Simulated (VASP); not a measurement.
# Na in VASP: notebook

The runs below take Na through single point, with PBE.

Program: VASP 6.6.1. These are calculated values, not measurements. Logs are shortened: lines on timing, memory, paths and dates and some standing lists are left out, and cuts for length are marked.

### Step 1. The cell of the first run

The structure is cubic, space group Im-3m (No. 229). Conventional cell: a = 4.108 Å, b = 4.108 Å, c = 4.108 Å, α = 90.00°, β = 90.00°, γ = 90.00°. Na (site symmetry m-3m) has 14 Na at 3.56 to 4.11 Å within 4.7 Å.

### Step 2. Single point, PBE (strain -0.030 along x and y, -0.030 along z)

File INCAR:

```
SYSTEM = Na
PREC = Accurate ; ENCUT = 520
EDIFF = 1E-6 ; ISMEAR = 0
SIGMA = 0.15 ; LREAL = .FALSE.
LASPH = .TRUE. ; NELM = 100
ALGO = Normal ; ISIF = 2
LWAVE = .FALSE. ; LCHARG = .FALSE.
GGA = PE ; NBANDS = 10
```

File KPOINTS:

```
regular mesh
0
G
  16 16 16
  0 0 0
```

File POSCAR:

```
Na
1.0
   -2.0539750000      2.0539750000      2.0539750000
    2.0539750000     -2.0539750000      2.0539750000
    2.0539750000      2.0539750000     -2.0539750000
Na
1
Direct
    0.0000000000      0.0000000000      0.0000000000
```

Potentials or basis: VASP PAW PBE potentials, release 64 (Na_pv).

On the command line:

```
> cat potpaw_PBE.64/Na_pv/POTCAR > POTCAR
> mpirun -np 1 vasp_std > vasp.out
```

OUTCAR:

```text
SYSTEM = Na
   PREC = Accurate
   ENCUT = 520
   EDIFF = 1E-6
   ISMEAR = 0
   LREAL = .FALSE.
   LASPH = .TRUE.
   NELM = 100
   ISIF = 2
   GGA = PE

 ion  position               nearest neighbor table
   1  0.000  0.000  0.000-

  LATTYP: Found a body centered cubic cell.
 ALAT       =     4.1079500000

  Lattice vectors:

 A1 = (  -2.0539750000,   2.0539750000,   2.0539750000)
 A2 = (   2.0539750000,  -2.0539750000,   2.0539750000)
 A3 = (   2.0539750000,   2.0539750000,  -2.0539750000)

Analysis of symmetry for initial positions (statically):
=====================================================================
 Subroutine PRICEL returns:
 Original cell was already a primitive cell.

 Routine SETGRP: Setting up the symmetry group for a
 body centered cubic supercell.

 Subroutine GETGRP returns: Found 48 space group operations
 (whereof 48 operations were pure point group operations)
 out of a pool of 48 trial point group operations.

The static configuration has the point symmetry O_h .

Analysis of symmetry for dynamics (positions and initial velocities):
=====================================================================
 Subroutine PRICEL returns:
 Original cell was already a primitive cell.

 Routine SETGRP: Setting up the symmetry group for a
 body centered cubic supercell.

 Subroutine GETGRP returns: Found 48 space group operations
 (whereof 48 operations were pure point group operations)
 out of a pool of 48 trial point group operations.

The dynamic configuration has the point symmetry O_h .

 Subroutine INISYM returns: Found 48 space group operations
 (whereof 48 operations are pure point group operations),
 and found     1 'primitive' translations

----------------------------------------------------------------------------------------

                                     Primitive cell

  volume of cell :      34.6613

  direct lattice vectors                    reciprocal lattice vectors
    -2.053975000  2.053975000  2.053975000     0.000000000  0.243430421  0.243430421
     2.053975000 -2.053975000  2.053975000     0.243430421  0.000000000  0.243430421
     2.053975000  2.053975000 -2.053975000     0.243430421  0.243430421  0.000000000

  length of vectors
     3.557589057  3.557589057  3.557589057     0.344262604  0.344262604  0.344262604

  position of ions in fractional coordinates (direct lattice)
     0.000000000  0.000000000  0.000000000

  ion indices of the primitive-cell ions
   primitive index   ion index
                 1           1

----------------------------------------------------------------------------------------

 KPOINTS: regular mesh

Automatic generation of k-mesh.
 Grid dimensions read from file:
 generate k-points for:   16   16   16

 Generating k-lattice:

  Cartesian coordinates                     Fractional coordinates (reciprocal lattice)
     0.000000000  0.015214401  0.015214401     0.062500000  0.000000000  0.000000000
     0.015214401  0.000000000  0.015214401     0.000000000  0.062500000  0.000000000
     0.015214401  0.015214401  0.000000000     0.000000000  0.000000000  0.062500000

  Length of vectors
     0.021516413  0.021516413  0.021516413

  Shift w.r.t. Gamma in fractional coordinates (k-lattice)
     0.000000000  0.000000000  0.000000000

 Subroutine IBZKPT returns following result:
 ===========================================

 Found    145 irreducible k-points:

 Following reciprocal coordinates:
            Coordinates               Weight
  0.000000  0.000000  0.000000      1.000000
  0.062500  0.000000  0.000000     12.000000
  0.125000  0.000000  0.000000     12.000000
  0.187500  0.000000  0.000000     12.000000
  0.250000  0.000000  0.000000     12.000000
  0.312500  0.000000  0.000000     12.000000
[... 16 lines left out ...]
  0.187500  0.187500  0.000000     24.000000
  0.250000  0.187500  0.000000     48.000000
 [... further k-points ...]
   k-points           NKPTS =    145   k-points in BZ     NKDIM =    145   number of bands    NBANDS=     10
   number of dos      NEDOS =    301   number of ions     NIONS =      1
   total plane-waves  NPLWV =  21952
   dimension x,y,z NGX =    28 NGY =   28 NGZ =   28
   dimension x,y,z NGXF=    56 NGYF=   56 NGZF=   56
   ions per type =               1
   NGX,Y,Z   is equivalent  to a cutoff of  13.08, 13.08, 13.08 a.u.
   NGXF,Y,Z  is equivalent  to a cutoff of  26.17, 26.17, 26.17 a.u.
 SYSTEM =  Na
   PREC   = accura    normal or accurate (medium, high low for compatibility)
   ISTART =      0    job   : 0-new  1-cont  2-samecut
   ICHARG =      2    charge: 1-file 2-atom 10-const
   ISPIN  =      1    spin polarized calculation?
   LNONCOLLINEAR =      F non collinear calculations
   LSORBIT =      F    spin-orbit coupling
   LASPH  =      T    aspherical Exc in radial PAW
   ENCUT  =  520.0 eV  38.22 Ry    6.18 a.u.   6.61  6.61  6.61*2*pi/ulx,y,z
   NELM   =    100;   NELMIN=  2; NELMDL= -5     # of ELM steps
   EDIFF  = 0.1E-05   stopping-criterion for ELM
   LREAL  =      F    real-space projection
   EDIFFG = 0.1E-04   stopping-criterion for IOM
   NSW    =      0    number of steps for IOM
   IBRION =     -1    ionic relax: 0-MD 1-quasi-New 2-CG
   NFREE  =      0    steps in history (QN), initial steepest desc. (CG)
   ISIF   =      2    stress and relaxation
   ISYM   =      2    0-nonsym 1-usesym 2-fastsym
   POTIM  = 0.5000    time-step for ionic-motion
   TEBEG  =    0.0;   TEEND  =   0.0 temperature during run
   PSTRESS=    0.0 pullay stress
   NELECT =       7.0000    total number of electrons
   NUPDOWN=      -1.0000    fix difference up-down
   EMIN   =  10.00;   EMAX   =-10.00  energy-range for DOS
   EFERMI =   0.00;   METHOD = LEGACY
   ISMEAR =     0;   SIGMA  =   0.15  broadening in eV -4-tet -1-fermi 0-gaus
   EFERMI_NEDOS =   21; number of points for ismear=-14 and -15
   IALGO  =     38    algorithm
   IMIX   =      4    mixing-type and parameters
     AMIX     =   0.40;   BMIX     =  1.00
     AMIX_MAG =   1.60;   BMIX_MAG =  1.00
  volume/ion in A,a.u.               =      34.66       233.91
  Fermi-wavevector in a.u.,A,eV,Ry     =   0.960489  1.815061 12.551905  0.922539
  Thomas-Fermi vector in A             =   2.089778
   LORBIT       =      0    0 simple, 1 ext, 2 COOP (PROOUT), +10 PAW based schemes
   GGA     = PE    functional components
   LHFCALC =     F    Hartree Fock is set to
   AEXX    =    0.0000 exact exchange contribution
   IVDW    =     0    specifies the selected vdW correction
   LEPSILON=     F    determine dielectric tensor
   LRPA    =     F    only Hartree local field effects (RPA)
 non-spin polarized calculation
 Gauss-broadening in eV      SIGMA  =   0.15
  energy-cutoff  :      520.00
  volume of cell :       34.66
 maximum number of plane-waves:       959
   NGX = 13   NGY = 13   NGZ = 13

 number of electron       6.9999990 magnetization

 Free energy of the ion-electron system (eV)
  ---------------------------------------------------
  ext. energy  EPLUGINS =         0.00000000
  ---------------------------------------------------
  free energy    TOTEN  =        -1.31018020 eV

  energy without entropy =       -1.30526736  energy(sigma->0) =       -1.30772378

 E-fermi :   0.5329     XC(G=0):  -6.6801

 val. band max:        0.5222141789   @ k =  -0.3750   0.4375   0.1250
 cond. band min:       0.5849347310   @ k =  -0.4375   0.4375   0.0625
 fundamental gap:      0.0627205522
 Fermi energy:         0.5328817852

 k-point     1 :       0.0000    0.0000    0.0000
  band No.  band energies     occupation
      1     -24.3228      2.00000
      2     -24.3228      2.00000
      3     -24.3228      2.00000
      4      -2.8930      2.00000
      5      12.7052      0.00000
      6      12.7052      0.00000
      7      12.7052      0.00000
      8      13.7451      0.00000
      9      13.7451      0.00000
     10      14.3315      0.00000

 k-point     2 :       0.0625    0.0000    0.0000
  band No.  band energies     occupation
      1     -24.3245      2.00000
      2     -24.3234      2.00000
      3     -24.3228      2.00000
      4      -2.8207      2.00000
      5      11.7169      0.00000
      6      12.2098      0.00000
      7      12.4440      0.00000
      8      13.1238      0.00000
      9      13.2439      0.00000
     10      14.7780      0.00000

 k-point     3 :       0.1250    0.0000    0.0000
  band No.  band energies     occupation
      1     -24.3295      2.00000
      2     -24.3250      2.00000
      3     -24.3228      2.00000
      4      -2.6047      2.00000
      5      10.0258      0.00000
      6      11.4269      0.00000
      7      11.9316      0.00000
      8      12.3603      0.00000
      9      13.0274      0.00000
     10      14.8591      0.00000

 k-point     4 :       0.1875    0.0000    0.0000
  band No.  band energies     occupation
      1     -24.3369      2.00000
      2     -24.3274      2.00000
      3     -24.3228      2.00000
      4      -2.2468      2.00000
      5       8.3613      0.00000
      6      10.7074      0.00000
      7      11.4158      0.00000
      8      11.6979      0.00000
      9      12.7079      0.00000
     10      15.0532      0.00000
[... 222 lines left out ...]
 k-point    22 :       0.4375    0.1250   -0.0000
  band No.  band energies     occupation
      1     -24.3657      2.00000
      2     -24.3399      2.00000
      3     -24.3251      2.00000
      4       1.4944      0.00000
      5       2.0270      0.00000
      6       7.0374      0.00000
      7       9.4487      0.00000
      8      11.3231      0.00000
      9      13.5809      0.00000
     10      16.0186      0.00000

 k-point    23 :       0.1875    0.1875    0.0000
  band No.  band energies     occupation
      1     -24.3533      2.00000
      2     -24.3335      2.00000
      3     -24.3259      2.00000
      4      -0.9800      2.00000
      5       6.1022      0.00000
      6       6.9222      0.00000
      7       9.9294      0.00000
      8      12.3760      0.00000
      9      13.4475      0.00000
     10      15.9615      0.00000

 k-point    24 :       0.2500    0.1875    0.0000
  band No.  band energies     occupation
      1     -24.3580      2.00000
      2     -24.3373      2.00000
      3     -24.3265      2.00000
      4      -0.2906      2.00000
      5       4.9560      0.00000
      6       6.2878      0.00000
      7       9.5568      0.00000
      8      12.3169      0.00000
      9      13.7510      0.00000
     10      15.7380      0.00000

 [... further k-points ...]
[... 5 lines left out ...]
  --------------------------------------------------------------------------------------
  -------------------------------------------------------------------------------------
  Total        0.1137537      0.1137537      0.1137537     -0.0000000      0.0000000     -0.0000000
  in kB        5.2581224      5.2581224      5.2581224     -0.0000000      0.0000000     -0.0000000
  external PRESSURE =       5.2581224 kB  Pullay stress =       0.0000000 kB

 VOLUME and BASIS-vectors are now :
 -----------------------------------------------------------------------------
  energy-cutoff  :      520.00
  volume of cell :       34.66
      direct lattice vectors                 reciprocal lattice vectors
    -2.053975000  2.053975000  2.053975000     0.000000000  0.243430421  0.243430421
     2.053975000 -2.053975000  2.053975000     0.243430421  0.000000000  0.243430421
     2.053975000  2.053975000 -2.053975000     0.243430421  0.243430421  0.000000000

 POSITION                                       TOTAL-FORCE (eV/Angst)
 -----------------------------------------------------------------------------------
      0.00000      0.00000      0.00000        -0.000000      0.000000      0.000000
 -----------------------------------------------------------------------------------
    total drift:                               -0.000000     -0.000000     -0.000000

  FREE ENERGIE OF THE ION-ELECTRON SYSTEM (eV)
  ---------------------------------------------------
  free  energy   TOTEN  =        -1.3101801957 eV

  energy  without entropy=       -1.3052673604  energy(sigma->0) =       -1.30772378
```

Wall time 11 s (1 thread of Intel Xeon 6975P-C (Granite Rapids), shared host); peak memory 0.17 GiB.

What came out:

```yaml
Free_energy: -1.3102 eV
Pressure: 0.5 GPa
Band_gap_on_the_k_mesh: zero (an odd number of electrons rules out a gap without spin polarisation)
```

Caveat: the cell differs from its parent crystal (strain -0.030 along x and y, -0.030 along z).

(Continued in part 2 of 3.)

The gap in the log of VASP goes by the Fermi energy; the results here count the filled bands.